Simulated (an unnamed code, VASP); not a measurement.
**InSb3 in VASP and in the unnamed code**

```xyz
4
Lattice="4.7282 0.0000 0.0000 0.0000 4.7282 0.0000 0.0000 0.0000 4.7282" Properties=species:S:1:pos:R:3 pbc="T T T"
In   -0.2121   -0.2121    0.0000
Sb    2.3641    0.0000    2.3641
Sb    0.0000    2.3641    2.3641
Sb    2.3641    2.3641    0.0000
```

Change from the starting cell: all In atoms moved -0.300 Å, as atom 1 along Cartesian [1 1 0].

Alike in both runs: task single point; functional PBEsol; k mesh 10 × 10 × 10; occupations gaussian, width 0.15 eV; no spin polarisation.

|  | VASP | unnamed code |
| --- | --- | --- |
| version | VASP 6.6.1 | unnamed code |
| potentials or method | VASP PAW PBE potentials, release 64 (In_d, Sb) | scalar-relativistic, plane waves, PAW |
| plane-wave cutoff (eV) | 520 | 420 |
| valence electrons in the cell | 28 | 58 |

The unnamed code gave:

* gap on the k mesh at the Fermi level (eV): none
* pressure (GPa): 0.6
* traceless stress, the component that is largest in VASP (GPa): 0.39
* rms of the force components (eV/Å): 0.246

Task: Which values does VASP return?

Result: gap on the k mesh at the Fermi level (eV): none; pressure (GPa): 0.6; traceless stress, the component that is largest in VASP (GPa): 0.40; rms of the force components (eV/Å): 0.249.

VASP's potentials were made for PBE, not for PBEsol. Atom by atom the forces differ by 0.003 eV/Å (rms over components). A gap of «none» marks a metal or a gap that the smearing closes. With one functional, cell and mesh, what is left measures potentials, basis and numerics. VASP's potentials hold 28 valence electrons a cell and the unnamed code's 58, so a difference there can come from the potentials and not from the codes.

Neither program's run includes spin-orbit coupling.

Time and hardware:

|  | VASP | unnamed code |
| --- | --- | --- |
| wall time | not given | 135 s |
| run on | 1 core | 1 thread |
| processor | AMD EPYC 9R45 (Zen 5) | Intel Xeon at 2.5 GHz (Skylake/Cascade Lake) |
| launch command | `mpirun -np 1 vasp_std > vasp.out` | `dft run input.yaml --threads 1 --pin off --max-ram 2560MiB --backend cpu --events-out ev --progress --plain --runs-dir out` |

Each run was timed once on a shared host, so it is rough. A run may also have computed things that aren't shown. The unnamed code was a development build. These times show the scale of the cost.
